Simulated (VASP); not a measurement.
# Cr (Im-3m) in VASP: further runs

The runs below take Cr through single point, with r2SCAN.

Program: VASP 6.6.1. These are calculated values, not measurements. Logs are shortened: lines on timing, memory, paths and dates and some standing lists are left out, and cuts for length are marked.

### Step 1. The cell of the first run

Symmetry: Im-3m, No. 229, cubic system. Conventional cell: a = 2.882 Å, b = 2.882 Å, c = 2.882 Å, α = 90.00°, β = 90.00°, γ = 90.00°. Within 3.3 Å of Cr (site symmetry m-3m) lie 14 Cr at 2.50 to 2.88 Å.

### Step 2. Single point, r2SCAN, collinear spin, antiferromagnetic start (volume scaled by 0.92)

Input file POSCAR:

```
Cr
1.0
    2.8823963137      0.0000000000      0.0000000000
    0.0000000000      2.8823963137      0.0000000000
    0.0000000000      0.0000000000      2.8823963137
Cr
2
Direct
    0.0000000000      0.0000000000      0.0000000000
    0.5000000000      0.5000000000      0.5000000000
```

Input file INCAR.step1:

```
PREC     = Accurate       # precision mode
ENCUT    = 520            # plane-wave cutoff, eV
ISMEAR   = -1             # smearing method
SIGMA    = 0.05           # smearing width, eV
LREAL    = False          # projectors in reciprocal space
LASPH    = True           # aspherical terms in the spheres
NELM     = 150            # most SCF steps
ISPIN    = 2              # spin polarisation
MAGMOM   = 2.525 -2.525   # initial moments
LMAXMIX  = 4              # l up to which the mixer works
NBANDS   = 23             # bands
GGA      = PE             # functional
ALGO     = Normal         # electronic algorithm
EDIFF    = 1E-4           # SCF threshold, eV
LWAVE    = True           # write WAVECAR
LCHARG   = False          # write CHGCAR
```

Input file INCAR.step2:

```
PREC     = Accurate       # precision mode
ENCUT    = 520            # plane-wave cutoff, eV
EDIFF    = 1E-6           # SCF threshold, eV
ISMEAR   = -1             # smearing method
SIGMA    = 0.05           # smearing width, eV
LREAL    = False          # projectors in reciprocal space
LASPH    = True           # aspherical terms in the spheres
NELM     = 150            # most SCF steps
ALGO     = Normal         # electronic algorithm
ISIF     = 2              # what is computed and relaxed
LWAVE    = False          # write WAVECAR
LCHARG   = False          # write CHGCAR
ISPIN    = 2              # spin polarisation
MAGMOM   = 2.525 -2.525   # initial moments
LORBIT   = 11             # projections on sites
LMAXMIX  = 4              # l up to which the mixer works
METAGGA  = R2SCAN         # meta-GGA
LMIXTAU  = True         
NBANDS   = 23             # bands
ISTART   = 1
```

Input file KPOINTS:

```
Automatic mesh
0
Gamma
  17 17 17
```

Potentials or basis: VASP PAW PBE potentials, release 64 (Cr_pv).

Started as:

```sh
cat potpaw_PBE.64/Cr_pv/POTCAR > POTCAR
cp INCAR.step1 INCAR
mpirun -np 1 vasp_std > vasp.out
cp INCAR.step2 INCAR
mpirun -np 1 vasp_std > vasp.out
```

OUTCAR:

```text
PREC = Accurate
   ENCUT = 520
   EDIFF = 1E-6
   ISMEAR = -1
   LREAL = False
   LASPH = True
   NELM = 150
   ISIF = 2
   ISPIN = 2
   LORBIT = 11
   METAGGA = R2SCAN
   ISTART = 1

 ion  position               nearest neighbor table
   1  0.000  0.000  0.000-   2 2.50   2 2.50   2 2.50   2 2.50   2 2.50   2 2.50   2 2.50   2 2.50

   2  0.500  0.500  0.500-   1 2.50   1 2.50   1 2.50   1 2.50   1 2.50   1 2.50   1 2.50   1 2.50

  LATTYP: Found a simple cubic cell.
 ALAT       =     2.8823963137

  Lattice vectors:

 A1 = (   2.8823963137,   0.0000000000,   0.0000000000)
 A2 = (   0.0000000000,   2.8823963137,   0.0000000000)
 A3 = (   0.0000000000,   0.0000000000,   2.8823963137)

Analysis of symmetry for initial positions (statically):
=====================================================================
 Subroutine PRICEL returns following result:

  LATTYP: Found a body centered cubic cell.
 ALAT       =     2.8823963137
[... 12 lines left out ...]
 Subroutine GETGRP returns: Found 48 space group operations
 (whereof 48 operations were pure point group operations)
 out of a pool of 48 trial point group operations.

The static configuration has the point symmetry O_h .

Analysis of symmetry for dynamics (positions and initial velocities):
=====================================================================
 Subroutine PRICEL returns following result:

  LATTYP: Found a body centered cubic cell.
 ALAT       =     2.8823963137
[... 12 lines left out ...]
 Subroutine GETGRP returns: Found 48 space group operations
 (whereof 48 operations were pure point group operations)
 out of a pool of 48 trial point group operations.

The dynamic configuration has the point symmetry O_h .

Analysis of structural, dynamic, and magnetic symmetry:
=====================================================================
 Subroutine PRICEL returns following result:

  LATTYP: Found a body centered cubic cell.
 ALAT       =     2.8823963137
[... 12 lines left out ...]
 Subroutine GETGRP returns: Found 48 space group operations
 (whereof 48 operations were pure point group operations)
 out of a pool of 48 trial point group operations.

The overall configuration has the point symmetry O_h .

 Subroutine INISYM returns: Found 48 space group operations
 (whereof 48 operations are pure point group operations),
 and found     2 'primitive' translations

----------------------------------------------------------------------------------------

                                     Primitive cell
[... 105 lines left out ...]
   EFERMI_NEDOS =   21; number of points for ismear=-14 and -15
   IALGO  =     38    algorithm
   IMIX   =      4    mixing-type and parameters
     AMIX     =   0.40;   BMIX     =  1.00
     AMIX_MAG =   1.60;   BMIX_MAG =  1.00
  volume/ion in A,a.u.               =      11.97        80.80
  Fermi-wavevector in a.u.,A,eV,Ry     =   1.638293  3.095925 36.518087  2.684004
  Thomas-Fermi vector in A             =   2.729290
   LORBIT       =     11    0 simple, 1 ext, 2 COOP (PROOUT), +10 PAW based schemes
   METAGGA = R2SCAN    functional components
   LHFCALC =     F    Hartree Fock is set to
   AEXX    =    0.0000 exact exchange contribution
   IVDW    =     0    specifies the selected vdW correction
   LEPSILON=     F    determine dielectric tensor
   LRPA    =     F    only Hartree local field effects (RPA)
 spin polarized calculation
  energy-cutoff  :      520.00
  volume of cell :       23.95
 maximum number of plane-waves:       661
 NGX is ok and might be reduce to    24

 number of electron      23.9999980 magnetization      -0.0000000

 number of electron      23.9999980 magnetization       0.0000000

 Free energy of the ion-electron system (eV)
  ---------------------------------------------------
  ext. energy  EPLUGINS =         0.00000000
  ---------------------------------------------------
  free energy    TOTEN  =       -30.07872127 eV

  energy without entropy =      -30.07557482  energy(sigma->0) =      -30.07714804

 E-fermi :  10.6989     XC(G=0): -14.6391

 val. band max:       10.6976830611   @ k =   0.4706   0.4706   0.1176
 cond. band min:      10.7688235212   @ k =   0.4706   0.1176   0.0588
 fundamental gap:      0.0711404601
 Fermi energy:        10.6989336385

 spin component 1

 k-point     1 :       0.0000    0.0000    0.0000
  band No.  band energies     occupation
      1     -35.2224      1.00000
      2     -35.2224      1.00000
      3     -35.2224      1.00000
      4     -32.2485      1.00000
      5     -32.2485      1.00000
      6     -32.2485      1.00000
[... 613 lines left out ...]
     22      26.7048      0.00000
     23      28.8238      0.00000

 [... further k-points ...]

 spin component 2

 k-point     1 :       0.0000    0.0000    0.0000
  band No.  band energies     occupation
      1     -35.2224      1.00000
      2     -35.2224      1.00000
      3     -35.2224      1.00000
      4     -32.2485      1.00000
      5     -32.2485      1.00000
      6     -32.2485      1.00000
[... 613 lines left out ...]
     22      26.7048      0.00000
     23      28.8238      0.00000

 [... further k-points ...]
[... 5 lines left out ...]
  --------------------------------------------------------------------------------------
  -------------------------------------------------------------------------------------
  Total        1.6174579      1.6174579      1.6174579      0.0000000      0.0000000     -0.0000000
  in kB      108.2137597    108.2137597    108.2137597      0.0000000      0.0000000     -0.0000000
  external PRESSURE =     108.2137597 kB  Pullay stress =       0.0000000 kB

 VOLUME and BASIS-vectors are now :
 -----------------------------------------------------------------------------
  energy-cutoff  :      520.00
  volume of cell :       23.95
      direct lattice vectors                 reciprocal lattice vectors
     2.882396314  0.000000000  0.000000000     0.346933555  0.000000000  0.000000000
     0.000000000  2.882396314  0.000000000     0.000000000  0.346933555  0.000000000
     0.000000000  0.000000000  2.882396314     0.000000000  0.000000000  0.346933555

 POSITION                                       TOTAL-FORCE (eV/Angst)
 -----------------------------------------------------------------------------------
      0.00000      0.00000      0.00000         0.000000      0.000000      0.000000
      1.44120      1.44120      1.44120        -0.000000     -0.000000     -0.000000
 -----------------------------------------------------------------------------------
    total drift:                                0.000000      0.000000     -0.000000

  FREE ENERGIE OF THE ION-ELECTRON SYSTEM (eV)
  ---------------------------------------------------
  free  energy   TOTEN  =       -30.0787212663 eV

  energy  without entropy=      -30.0755748190  energy(sigma->0) =      -30.07714804

 total charge

# of ion       s       p       d       tot
------------------------------------------
    1        0.685   6.401   4.140  11.226
    2        0.685   6.401   4.140  11.226
--------------------------------------------------
tot          1.369  12.802   8.280  22.451

 magnetization (x)

# of ion       s       p       d       tot
------------------------------------------
    1        0.078   0.038   2.201   2.316
    2       -0.078  -0.038  -2.201  -2.316
--------------------------------------------------
tot          0.000   0.000   0.000   0.000
```

OUTCAR.step1:

```text
PREC = Accurate
   ENCUT = 520
   ISMEAR = -1
   LREAL = False
   LASPH = True
[... 1521 lines left out ...]
      0.00000      0.00000      0.00000         0.000000      0.000000      0.000000
      1.44120      1.44120      1.44120        -0.000000     -0.000000     -0.000000
 -----------------------------------------------------------------------------------
    total drift:                                0.000000      0.000000     -0.000000

  FREE ENERGIE OF THE ION-ELECTRON SYSTEM (eV)
  ---------------------------------------------------
  free  energy   TOTEN  =       -19.0605891022 eV

  energy  without entropy=      -19.0554676934  energy(sigma->0) =      -19.05802840
```

OSZICAR.step1:

```text
N       E                     dE             d eps       ncg     rms          rms(c)
DAV:   1     0.244195748103E+03    0.24420E+03   -0.13227E+04 15219   0.128E+03
DAV:   2    -0.135513155319E+02   -0.25775E+03   -0.24810E+03 15432   0.380E+02
DAV:   3    -0.215662415444E+02   -0.80149E+01   -0.79639E+01 18680   0.793E+01
DAV:   4    -0.216379138563E+02   -0.71672E-01   -0.71598E-01 17271   0.747E+00
DAV:   5    -0.216388769391E+02   -0.96308E-03   -0.96217E-03 16617   0.822E-01    0.196E+01
DAV:   6    -0.189549650109E+02    0.26839E+01   -0.84699E+00 16216   0.351E+01    0.712E+00
DAV:   7    -0.190658396669E+02   -0.11087E+00   -0.46422E-01 16461   0.641E+00    0.417E+00
DAV:   8    -0.190697830809E+02   -0.39434E-02   -0.14362E-02 17742   0.136E+00    0.978E-01
DAV:   9    -0.190600399506E+02    0.97431E-02   -0.59565E-03 17154   0.748E-01    0.371E-01
DAV:  10    -0.190605630546E+02   -0.52310E-03   -0.12306E-03 17742   0.354E-01    0.764E-02
DAV:  11    -0.190605891022E+02   -0.26048E-04   -0.64582E-05  8850   0.660E-02
   1 F= -.19060589E+02 E0= -.19058028E+02  d E =-.512141E-02  mag=     0.0000
```

Run time: 4.9 min. Hardware: 1 thread of Intel Xeon 6975P-C, shared host; peak memory 0.25 GiB.

What came out:

- Free energy: -30.0787 eV
- Pressure: 10.8 GPa
- Band gap on the k mesh: zero (filled and empty bands overlap)
- Net moment: 0.00 μB per cell
- Site moments: Cr +2.32, -2.32 μB
- Valence electrons inside the program's atomic spheres: Cr 11.23

Levels at points of the mesh, in eV from the Fermi level:
Spin up:
```
           k point  band 9  band 10  band 11  band 12  band 13  band 14  band 15  band 16
(0.00, 0.00, 0.00)   -4.40    -1.38    -1.38    -1.38     1.28     1.67     1.67     3.21
```
Spin down:
```tsv
k point	band 9	band 10	band 11	band 12	band 13	band 14	band 15	band 16
(0.00, 0.00, 0.00)	-4.40	-1.38	-1.38	-1.38	1.28	1.67	1.67	3.21
```

Caveat: the PAW data sets were made with another functional, which shifts forces and pressure a little.

### Step 3. Single point, r2SCAN

This run uses another cell than the first one: it holds 1 atom, not 2.

Input file POSCAR:

```
Cr
1.0
   -1.4149597598      1.4149597598      1.4149597598
    1.4149597598     -1.4149597598      1.4149597598
    1.4149597598      1.4149597598     -1.4149597598
Cr
1
Direct
    0.0000000000      0.0000000000      0.0000000000
```

Input file INCAR.step1:

```
SYSTEM = Cr
  ALGO = Normal
  EDIFF = 1E-5
  ENCUT = 550
  GGA = PE
  GGA_COMPAT = .False.
  ISMEAR = -1
  LASPH = .True.
  LCHARG = .False.
  LREAL = .False.
  LWAVE = .True.
  NBANDS = 12
  NELM = 120
  PREC = Accurate
  SIGMA = 0.1
```

Input file INCAR.step2:

```
SYSTEM = Cr
  ALGO = Normal
  EDIFF = 1E-6
  ENCUT = 550
  GGA_COMPAT = .False.
  ISIF = 2
  ISMEAR = -1
  ISTART = 1
  LASPH = .True.
  LCHARG = .False.
  LMIXTAU = .True.
  LREAL = .False.
  LWAVE = .False.
  METAGGA = R2SCAN
  NBANDS = 12
  NELM = 120
  PREC = Accurate
  SIGMA = 0.1
```

Input file KPOINTS:

```
k-points
0
Gamma
  8 8 8
  0 0 0
```

Potentials or basis: VASP PAW PBE potentials, release 64 (Cr_pv).

Started as:

```sh
cat potpaw_PBE.64/Cr_pv/POTCAR > POTCAR
cp INCAR.step1 INCAR
mpirun -np 1 vasp_std > vasp.out
cp INCAR.step2 INCAR
mpirun -np 1 vasp_std > vasp.out
```

Wall time 50 s (1 thread of AMD EPYC 7R13, shared host); peak memory 0.1 GiB.

The run converged. Its results:

* Free energy: -14.8156 eV
* Pressure: 1.1 GPa
* Band gap on the k mesh: zero (band 6 reaches 13.73 eV, above the bottom of band 7 at 10.18 eV)

Levels at points of the mesh, in eV from the Fermi level:
| k point | band 4 | band 5 | band 6 | band 7 | band 8 | band 9 |
| --- | --- | --- | --- | --- | --- | --- |
| (0.00, 0.00, 0.00) | -8.35 | -0.86 | -0.86 | -0.86 | 1.57 | 1.57 |
| (0.50, 0.00, 0.00) | -4.62 | -2.53 | 1.14 | 1.49 | 1.93 | 3.10 |
| (0.50, 0.50, 0.50) | -4.39 | -4.39 | 2.68 | 2.68 | 2.68 | 3.26 |

Caveat: the k points lie up to 0.39 Å⁻¹ apart; the PAW data sets were made with another functional, which shifts forces and pressure a little; the run has no spin polarisation. Spin polarisation is off, so any magnetic state and its effect on volume and gap are missing.

### Step 4. Single point, r2SCAN

This run uses another cell than the first one: it holds 1 atom, not 2.

Input file POSCAR:

```
Cr
1.0
   -1.4149597590      1.4149597590      1.4149597590
    1.4149597590     -1.4149597590      1.4149597590
    1.4149597590      1.4149597590     -1.4149597590
Cr
1
Direct
    0.0000000000      0.0000000000      0.0000000000
```

Input file INCAR.step1:

```
ALGO = Normal ; EDIFF = 1E-5
ENCUT = 550 ; GGA = PE
GGA_COMPAT = False ; ISMEAR = -1
LASPH = True ; LCHARG = False
LREAL = False ; LWAVE = True
NBANDS = 12 ; NELM = 120
PREC = Accurate ; SIGMA = 0.6
```

Input file INCAR.step2:

```
ALGO = Normal ; EDIFF = 1E-6
ENCUT = 550 ; GGA_COMPAT = False
ISIF = 2 ; ISMEAR = -1
ISTART = 1 ; LASPH = True
LCHARG = False ; LMIXTAU = True
LREAL = False ; LWAVE = False
METAGGA = R2SCAN ; NBANDS = 12
NELM = 120 ; PREC = Accurate
SIGMA = 0.6
```

Input file KPOINTS:

```
k-points
0
Gamma
  15 15 15
```

Started as:

```sh
cat potpaw_PBE.64/Cr_pv/POTCAR > POTCAR
cp INCAR.step1 INCAR
mpirun -np 1 vasp_std > vasp.out
cp INCAR.step2 INCAR
mpirun -np 1 vasp_std > vasp.out
```

Wall time 27 s (1 thread of Intel Xeon 6975P-C (Granite Rapids), shared host); peak memory 0.13 GiB.

The run converged. Its results:

```yaml
Free_energy: -15.3864 eV
Pressure: 13.0 GPa
Band_gap_on_the_k_mesh: zero (band 6 reaches 13.86 eV, above the bottom of band 7 at 10.42 eV)
```

Levels at points of the mesh, in eV from the Fermi level:
| k point | band 2 | band 3 | band 4 | band 5 | band 6 | band 7 | band 8 | band 9 | band 10 | band 11 |
| --- | --- | --- | --- | --- | --- | --- | --- | --- | --- | --- |
| (0.00, 0.00, 0.00) | -44.05 | -44.05 | -8.46 | -0.77 | -0.77 | -0.77 | 1.60 | 1.60 | 3.54 | 23.24 |

Caveat: the PAW data sets were made with another functional, which shifts forces and pressure a little; the run has no spin polarisation. Spin polarisation is off, so any magnetic state and its effect on volume and gap are missing.

### Step 5. Single point, r2SCAN

This run uses another cell than the first one: it holds 1 atom, not 2.

POSCAR is that of step 4.

Input file INCAR.step1:

```
SYSTEM = Cr
PREC     = Accurate       ! precision mode
ENCUT    = 550            ! plane-wave cutoff, eV
ISMEAR   = -1             ! smearing method
SIGMA    = 1.0            ! smearing width, eV
LREAL    = .False.        ! projectors in reciprocal space
LASPH    = .True.         ! aspherical terms in the spheres
NELM     = 120            ! most SCF steps
NBANDS   = 12             ! bands
GGA      = PE             ! functional
ALGO     = Normal         ! electronic algorithm
EDIFF    = 1E-5           ! SCF threshold, eV
LWAVE    = .True.         ! write WAVECAR
LCHARG   = .False.        ! write CHGCAR
GGA_COMPAT= .False.
```

Input file INCAR.step2:

```
SYSTEM = Cr
PREC     = Accurate       ! precision mode
ENCUT    = 550            ! plane-wave cutoff, eV
EDIFF    = 1E-6           ! SCF threshold, eV
ISMEAR   = -1             ! smearing method
SIGMA    = 1.0            ! smearing width, eV
LREAL    = .False.        ! projectors in reciprocal space
LASPH    = .True.         ! aspherical terms in the spheres
NELM     = 120            ! most SCF steps
ALGO     = Normal         ! electronic algorithm
ISIF     = 2              ! what is computed and relaxed
LWAVE    = .False.        ! write WAVECAR
LCHARG   = .False.        ! write CHGCAR
METAGGA  = R2SCAN         ! meta-GGA
LMIXTAU  = .True.       
NBANDS   = 12             ! bands
ISTART   = 1            
GGA_COMPAT= .False.
```

Input file KPOINTS:

```
regular mesh
0
Gamma
  15 15 15
  0 0 0
```

Started as:

```sh
cat potpaw_PBE.64/Cr_pv/POTCAR > POTCAR
cp INCAR.step1 INCAR
mpirun -np 1 vasp_std > vasp.out
cp INCAR.step2 INCAR
mpirun -np 1 vasp_std > vasp.out
```

Wall time 31 s (1 thread of Intel Xeon 6975P-C (Granite Rapids), shared host); peak memory 0.13 GiB.

It converged, with:

| Item | Value |
| --- | --- |
| Free energy | -16.6902 eV |
| Pressure | 35.2 GPa |
| Band gap on the k mesh | zero (band 6 reaches 14.22 eV, above the bottom of band 7 at 10.73 eV) |

Levels at points of the mesh, in eV from the Fermi level:
| k point | band 3 | band 4 | band 5 | band 6 | band 7 | band 8 | band 9 | band 10 |
| --- | --- | --- | --- | --- | --- | --- | --- | --- |
| (0.00, 0.00, 0.00) | -43.87 | -8.65 | -0.65 | -0.65 | -0.65 | 1.68 | 1.68 | 4.13 |

Caveat: the PAW data sets were made with another functional, which shifts forces and pressure a little; the run has no spin polarisation. Spin polarisation is off, so any magnetic state and its effect on volume and gap are missing.

### Step 6. The runs side by side

| spin | cell | k mesh | cutoff (eV) | smearing | gap on the mesh (eV) | pressure (GPa) |
| --- | --- | --- | --- | --- | --- | --- |
| collinear, antiferromagnetic start | a = 2.882 Å, 2 atoms | 17 × 17 × 17 | 520 | fermi-dirac 0.05 eV | none | 10.8 |
| off | a = 2.451 Å, angles 109.5°, 1 atom | 8 × 8 × 8 | 550 | fermi-dirac 0.1 eV | none | 1.1 |
| off | a = 2.451 Å, angles 109.5°, 1 atom | 15 × 15 × 15 | 550 | fermi-dirac 0.6 eV | none | 13.0 |
| off | a = 2.451 Å, angles 109.5°, 1 atom | 15 × 15 × 15 | 550 | fermi-dirac 1 eV | none | 35.2 |

Alike in all rows: task single point; level r2SCAN; potentials or basis VASP PAW PBE potentials, release 64 (Cr_pv).

Caveats: some runs use coarse meshes; the PAW data sets were made with another functional, which shifts forces and pressure a little.

Total energies depend on the potentials used, so only differences within one code and one set of settings carry meaning.
